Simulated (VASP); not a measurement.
# SiC (F-43m) in VASP: single point with PBE0

Aim: the single point of SiC with PBE0.

All numbers are computed with VASP 6.6.1; they aren't measurements. Logs are shortened: lines on timing, memory, paths and dates and some standing lists are left out, and cuts for length are marked.

### Step 1. The cell of the first run

It takes space group F-43m (No. 216, cubic). Conventional cell: a = 4.360 Å, b = 4.360 Å, c = 4.360 Å, α = 90.00°, β = 90.00°, γ = 90.00°. Si (site symmetry -43m) has 4 C at 1.89 Å within 2.5 Å. Within 2.5 Å of C (site symmetry -43m) lie 4 Si at 1.89 Å.

### Step 2. Single point, PBE0

POSCAR

```
SiC
1.0
    4.3600000000      0.0000000000      0.0000000000
    0.0000000000      4.3600000000      0.0000000000
    0.0000000000      0.0000000000      4.3600000000
Si C
4 4
Direct
    0.0000000000      0.0000000000      0.0000000000
    0.0000000000      0.5000000000      0.5000000000
    0.5000000000      0.0000000000      0.5000000000
    0.5000000000      0.5000000000      0.0000000000
    0.2500000000      0.2500000000      0.2500000000
    0.2500000000      0.7500000000      0.7500000000
    0.7500000000      0.2500000000      0.7500000000
    0.7500000000      0.7500000000      0.2500000000
```

INCAR.step1

```
ALGO     = Normal         # electronic algorithm
EDIFF    = 1E-5           # SCF threshold, eV
ENCUT    = 520            # plane-wave cutoff, eV
GGA      = PE             # functional
GGA_COMPAT= False        
ISIF     = 2              # what is computed and relaxed
ISMEAR   = 0              # smearing method
LASPH    = True           # aspherical terms in the spheres
LCHARG   = False          # write CHGCAR
LREAL    = False          # projectors in reciprocal space
LWAVE    = True           # write WAVECAR
NBANDS   = 26             # bands
NELM     = 120            # most SCF steps
PREC     = Accurate       # precision mode
SIGMA    = 0.01           # smearing width, eV
```

INCAR.step2

```
AEXX     = 0.25           # exact-exchange fraction
ALGO     = Normal         # electronic algorithm
EDIFF    = 1E-6           # SCF threshold, eV
ENCUT    = 520            # plane-wave cutoff, eV
GGA      = PE             # functional
GGA_COMPAT= False        
ISIF     = 2              # what is computed and relaxed
ISMEAR   = 0              # smearing method
ISTART   = 1            
LASPH    = True           # aspherical terms in the spheres
LCHARG   = False          # write CHGCAR
LHFCALC  = True           # exact exchange
LREAL    = False          # projectors in reciprocal space
LWAVE    = False          # write WAVECAR
NBANDS   = 26             # bands
NELM     = 120            # most SCF steps
PREC     = Accurate       # precision mode
PRECFOCK = Normal       
SIGMA    = 0.01           # smearing width, eV
```

KPOINTS

```
k-points
0
Gamma
  2 2 2
```

Potentials or basis: VASP PAW PBE potentials, release 64 (Si, C).

Launch:

```bash
cat potpaw_PBE.64/Si/POTCAR potpaw_PBE.64/C/POTCAR > POTCAR
cp INCAR.step1 INCAR
mpirun -np 1 vasp_std > vasp.out
cp INCAR.step2 INCAR
mpirun -np 1 vasp_std > vasp.out
```

OUTCAR:

```text
AEXX = 0.25
   EDIFF = 1E-6
   ENCUT = 520
   GGA = PE
   ISIF = 2
   ISMEAR = 0
   ISTART = 1
   LASPH = True
   LHFCALC = True
   LREAL = False
   NELM = 120
   PREC = Accurate
   PRECFOCK = Normal

 ion  position               nearest neighbor table
   1  0.000  0.000  0.000-   5 1.89   6 1.89   7 1.89   8 1.89   3 3.08   4 3.08   2 3.08   2 3.08
                             3 3.08   2 3.08   4 3.08   2 3.08   3 3.08   4 3.08   3 3.08   4 3.08
   2  0.000  0.500  0.500-   5 1.89   6 1.89   7 1.89   8 1.89   3 3.08   4 3.08   1 3.08   1 3.08
                             4 3.08   1 3.08   3 3.08   1 3.08   3 3.08   4 3.08   4 3.08   3 3.08
   3  0.500  0.000  0.500-   5 1.89   6 1.89   7 1.89   8 1.89   2 3.08   4 3.08   1 3.08   1 3.08
                             4 3.08   2 3.08   4 3.08   4 3.08   1 3.08   2 3.08   1 3.08   2 3.08
   4  0.500  0.500  0.000-   5 1.89   6 1.89   7 1.89   8 1.89   2 3.08   3 3.08   1 3.08   2 3.08
                             3 3.08   1 3.08   3 3.08   3 3.08   1 3.08   2 3.08   2 3.08   1 3.08
   5  0.250  0.250  0.250-   1 1.89   2 1.89   3 1.89   4 1.89
   6  0.250  0.750  0.750-   1 1.89   2 1.89   3 1.89   4 1.89
   7  0.750  0.250  0.750-   1 1.89   2 1.89   3 1.89   4 1.89
   8  0.750  0.750  0.250-   1 1.89   2 1.89   3 1.89   4 1.89

  LATTYP: Found a simple cubic cell.
 ALAT       =     4.3600000000

  Lattice vectors:

 A1 = (   4.3600000000,   0.0000000000,   0.0000000000)
 A2 = (   0.0000000000,   4.3600000000,   0.0000000000)
 A3 = (   0.0000000000,   0.0000000000,   4.3600000000)

Analysis of symmetry for initial positions (statically):
=====================================================================
 Subroutine PRICEL returns following result:

  LATTYP: Found a face centered cubic cell.
 ALAT       =     4.3600000000

  Lattice vectors:

 A1 = (   2.1800000000,  -2.1800000000,   0.0000000000)
 A2 = (   2.1800000000,   0.0000000000,   2.1800000000)
 A3 = (   0.0000000000,  -2.1800000000,   2.1800000000)

   4 primitive cells build up your supercell.

 Routine SETGRP: Setting up the symmetry group for a
 simple cubic supercell.

 Subroutine GETGRP returns: Found 24 space group operations
 (whereof 24 operations were pure point group operations)
 out of a pool of 48 trial point group operations.

The static configuration has the point symmetry T_d .

Analysis of symmetry for dynamics (positions and initial velocities):
=====================================================================
 Subroutine PRICEL returns following result:

  LATTYP: Found a face centered cubic cell.
 ALAT       =     4.3600000000

  Lattice vectors:

 A1 = (   2.1800000000,  -2.1800000000,   0.0000000000)
 A2 = (   2.1800000000,   0.0000000000,   2.1800000000)
 A3 = (   0.0000000000,  -2.1800000000,   2.1800000000)

   4 primitive cells build up your supercell.

 Routine SETGRP: Setting up the symmetry group for a
 simple cubic supercell.

 Subroutine GETGRP returns: Found 24 space group operations
 (whereof 24 operations were pure point group operations)
 out of a pool of 48 trial point group operations.

The dynamic configuration has the point symmetry T_d .

 Subroutine INISYM returns: Found 24 space group operations
 (whereof 24 operations are pure point group operations),
 and found     4 'primitive' translations

----------------------------------------------------------------------------------------

                                     Primitive cell

  volume of cell :      20.7205

  direct lattice vectors                    reciprocal lattice vectors
     2.180000000 -2.180000000  0.000000000     0.229357798 -0.229357798 -0.229357798
     2.180000000  0.000000000  2.180000000     0.229357798  0.229357798  0.229357798
     0.000000000 -2.180000000  2.180000000    -0.229357798 -0.229357798  0.229357798

  length of vectors
     3.082985566  3.082985566  3.082985566     0.397259360  0.397259360  0.397259360

  position of ions in fractional coordinates (direct lattice)
     0.000000000  0.000000000  0.000000000
     0.750000000  0.750000000  0.750000000

  ion indices of the primitive-cell ions
   primitive index   ion index
                 1           1
                 2           5

----------------------------------------------------------------------------------------

 KPOINTS: k-points

Automatic generation of k-mesh.
 Grid dimensions read from file:
 generate k-points for:    2    2    2

 Generating k-lattice:

  Cartesian coordinates                     Fractional coordinates (reciprocal lattice)
     0.114678899  0.000000000  0.000000000     0.500000000  0.000000000  0.000000000
     0.000000000  0.114678899  0.000000000     0.000000000  0.500000000  0.000000000
     0.000000000  0.000000000  0.114678899     0.000000000  0.000000000  0.500000000

  Length of vectors
     0.114678899  0.114678899  0.114678899

  Shift w.r.t. Gamma in fractional coordinates (k-lattice)
     0.000000000  0.000000000  0.000000000

 Subroutine IBZKPT returns following result:
 ===========================================

 Found      4 irreducible k-points:

 Following reciprocal coordinates:
            Coordinates               Weight
  0.000000  0.000000  0.000000      1.000000
  0.500000  0.000000  0.000000      3.000000
  0.500000  0.500000  0.000000      3.000000
  0.500000  0.500000  0.500000      1.000000
   k-points           NKPTS =      4   k-points in BZ     NKDIM =      8   number of bands    NBANDS=     26
   number of dos      NEDOS =    301   number of ions     NIONS =      8
   total plane-waves  NPLWV =  32768
   dimension x,y,z NGX =    32 NGY =   32 NGZ =   32
   dimension x,y,z NGXF=    64 NGYF=   64 NGZF=   64
   ions per type =               4   4
   NGX,Y,Z   is equivalent  to a cutoff of  12.20, 12.20, 12.20 a.u.
   NGXF,Y,Z  is equivalent  to a cutoff of  24.40, 24.40, 24.40 a.u.
 SYSTEM =  unknown system
   PREC   = accura    normal or accurate (medium, high low for compatibility)
   ISTART =      1    job   : 0-new  1-cont  2-samecut
   ICHARG =      0    charge: 1-file 2-atom 10-const
   ISPIN  =      1    spin polarized calculation?
   LNONCOLLINEAR =      F non collinear calculations
   LSORBIT =      F    spin-orbit coupling
   LASPH  =      T    aspherical Exc in radial PAW
   ENCUT  =  520.0 eV  38.22 Ry    6.18 a.u.   8.11  8.11  8.11*2*pi/ulx,y,z
   NELM   =    120;   NELMIN=  2; NELMDL=  0     # of ELM steps
   EDIFF  = 0.1E-05   stopping-criterion for ELM
   LREAL  =      F    real-space projection
   EDIFFG = 0.1E-04   stopping-criterion for IOM
   NSW    =      0    number of steps for IOM
   IBRION =     -1    ionic relax: 0-MD 1-quasi-New 2-CG
   NFREE  =      0    steps in history (QN), initial steepest desc. (CG)
   ISIF   =      2    stress and relaxation
   ISYM   =      3    0-nonsym 1-usesym 2-fastsym
   POTIM  = 0.5000    time-step for ionic-motion
   TEBEG  =    0.0;   TEEND  =   0.0 temperature during run
   PSTRESS=    0.0 pullay stress
   NELECT =      32.0000    total number of electrons
   NUPDOWN=      -1.0000    fix difference up-down
   EMIN   =  10.00;   EMAX   =-10.00  energy-range for DOS
   EFERMI =   0.00;   METHOD = LEGACY
   ISMEAR =     0;   SIGMA  =   0.01  broadening in eV -4-tet -1-fermi 0-gaus
   EFERMI_NEDOS =   21; number of points for ismear=-14 and -15
   IALGO  =     38    algorithm
   IMIX   =      1    mixing-type and parameters
     AMIX     =   0.40;   BMIX     =  1.00
     AMIX_MAG =   1.60;   BMIX_MAG =  1.00
  volume/ion in A,a.u.               =      10.36        69.91
  Fermi-wavevector in a.u.,A,eV,Ry     =   1.192079  2.252702 19.334588  1.421052
  Thomas-Fermi vector in A             =   2.328126
   LORBIT       =      0    0 simple, 1 ext, 2 COOP (PROOUT), +10 PAW based schemes
   GGA     = PE    functional components
   LHFCALC =     T    Hartree Fock is set to
   PRECFOCK=normal    Normal, Fast or Accurate (Low or Medium for compatibility)
   ENCUT4O =  -1.0   cutoff for four orbital integrals eV
   NKREDX  =     1    reduce k-point grid by
   NKREDY  =     1    reduce k-point grid by
   NKREDZ  =     1    reduce k-point grid by
   AEXX    =    0.2500 exact exchange contribution
   HFSCREEN=    0.0000 screening length (either q_TF or 0.3 A-1)
   HFSCREENC=   0.0000 screening length for correlation (either q_TF or 0.3 A-1)
   ENCUTFOCK=  -1.0 apply spherical cutoff to Coloumb kernel
   IVDW    =     0    specifies the selected vdW correction
   LEPSILON=     F    determine dielectric tensor
   LRPA    =     F    only Hartree local field effects (RPA)
 non-spin polarized calculation
 Gauss-broadening in eV      SIGMA  =   0.01
  energy-cutoff  :      520.00
  volume of cell :       82.88
 maximum number of plane-waves:      2272
  NGX = 28; NGY = 28; NGZ = 28

 number of electron      32.0000007 magnetization

 Free energy of the ion-electron system (eV)
  ---------------------------------------------------
  ext. energy  EPLUGINS =         0.00000000
  ---------------------------------------------------
  free energy    TOTEN  =       -73.76833533 eV

  energy without entropy =      -73.76833533  energy(sigma->0) =      -73.76833533

 E-fermi :   7.1839     XC(G=0):  -8.9369

 val. band max:        7.0704070747   @ k =   0.0000   0.0000   0.0000
 cond. band min:      10.1311646483   @ k =   0.0000   0.0000   0.0000
 fundamental gap:      3.0607575736
 Fermi energy:         7.1839244398

 k-point     1 :       0.0000    0.0000    0.0000
  band No.  band energies     occupation
      1      -9.9034      2.00000
      2      -4.4738      2.00000
      3      -4.4738      2.00000
      4      -4.4738      2.00000
      5      -1.4667      2.00000
      6      -1.4667      2.00000
[... 18 lines left out ...]
     25      16.4698      0.00000
     26      16.4698      0.00000

 k-point     2 :       0.5000    0.0000    0.0000
  band No.  band energies     occupation
      1      -8.1653      2.00000
      2      -8.1653      2.00000
      3      -4.2315      2.00000
      4      -4.2315      2.00000
      5      -0.6146      2.00000
      6      -0.6146      2.00000
[... 18 lines left out ...]
     25      18.9319      0.00000
     26      18.9319      0.00000

 k-point     3 :       0.5000    0.5000    0.0000
  band No.  band energies     occupation
      1      -6.6174      2.00000
      2      -6.6174      2.00000
      3      -6.6174      2.00000
      4      -6.6174      2.00000
      5       0.5513      2.00000
      6       0.5513      2.00000
[... 18 lines left out ...]
     25      18.3638      0.00000
     26      18.3638      0.00000

 k-point     4 :       0.5000    0.5000    0.5000
  band No.  band energies     occupation
      1      -6.0447      2.00000
      2      -6.0447      2.00000
      3      -6.0447      2.00000
      4      -6.0447      2.00000
      5      -2.2799      2.00000
      6      -2.2799      2.00000
[... 18 lines left out ...]
     25      16.3672      0.00000
     26      16.3672      0.00000

------------------------ aborting loop because EDIFF is reached ----------------------------------------

  FORCE on cell =-STRESS in cart. coord.  units (eV):
  Direction    XX          YY          ZZ          XY          YZ          ZX
  --------------------------------------------------------------------------------------
  -------------------------------------------------------------------------------------
  Total       -1.1539443     -1.1539443     -1.1539443      0.0000000      0.0000000     -0.0000000
  in kB      -22.3067325    -22.3067325    -22.3067325      0.0000000      0.0000000     -0.0000000
  external PRESSURE =     -22.3067325 kB  Pullay stress =       0.0000000 kB

 VOLUME and BASIS-vectors are now :
 -----------------------------------------------------------------------------
  energy-cutoff  :      520.00
  volume of cell :       82.88
      direct lattice vectors                 reciprocal lattice vectors
     4.360000000  0.000000000  0.000000000     0.229357798  0.000000000  0.000000000
     0.000000000  4.360000000  0.000000000     0.000000000  0.229357798  0.000000000
     0.000000000  0.000000000  4.360000000     0.000000000  0.000000000  0.229357798

 POSITION                                       TOTAL-FORCE (eV/Angst)
 -----------------------------------------------------------------------------------
      0.00000      0.00000      0.00000         0.000000      0.000000      0.000000
      0.00000      2.18000      2.18000         0.000000     -0.000000      0.000000
      2.18000      0.00000      2.18000         0.000000     -0.000000     -0.000000
      2.18000      2.18000      0.00000        -0.000000      0.000000      0.000000
      1.09000      1.09000      1.09000        -0.000000     -0.000000      0.000000
      1.09000      3.27000      3.27000        -0.000000      0.000000     -0.000000
      3.27000      1.09000      3.27000         0.000000     -0.000000     -0.000000
      3.27000      3.27000      1.09000        -0.000000      0.000000      0.000000
 -----------------------------------------------------------------------------------
    total drift:                                0.000014     -0.000000     -0.000006

  FREE ENERGIE OF THE ION-ELECTRON SYSTEM (eV)
  ---------------------------------------------------
  free  energy   TOTEN  =       -73.7683353325 eV

  energy  without entropy=      -73.7683353325  energy(sigma->0) =      -73.76833533
```

Run time: 3.3 min. Hardware: 1 thread of Intel Xeon 8481C, shared host; peak memory 0.18 GiB.

What came out:

| Property | Result |
| --- | --- |
| Free energy | -73.7683 eV |
| Pressure | -2.2 GPa |
| Band gap on the k mesh | 3.06 eV |

Levels at points of the mesh, in eV from the valence-band top:
| k point | band 14 | band 15 | band 16 | band 17 | band 18 | band 19 |
| --- | --- | --- | --- | --- | --- | --- |
| (0.00, 0.00, 0.00) | 0.00 | 0.00 | 0.00 | 3.06 | 3.06 | 3.06 |
| (0.50, 0.00, 0.00) | -2.12 | -2.12 | -2.12 | 5.94 | 5.94 | 7.16 |
| (0.50, 0.50, 0.00) | -1.29 | -1.29 | -1.29 | 7.52 | 7.52 | 7.52 |
| (0.50, 0.50, 0.50) | -1.16 | -1.16 | -1.16 | 7.48 | 7.48 | 7.48 |

Caveat: the k points lie up to 0.72 Å⁻¹ apart; the PAW data sets were made with another functional, which shifts forces and pressure a little.
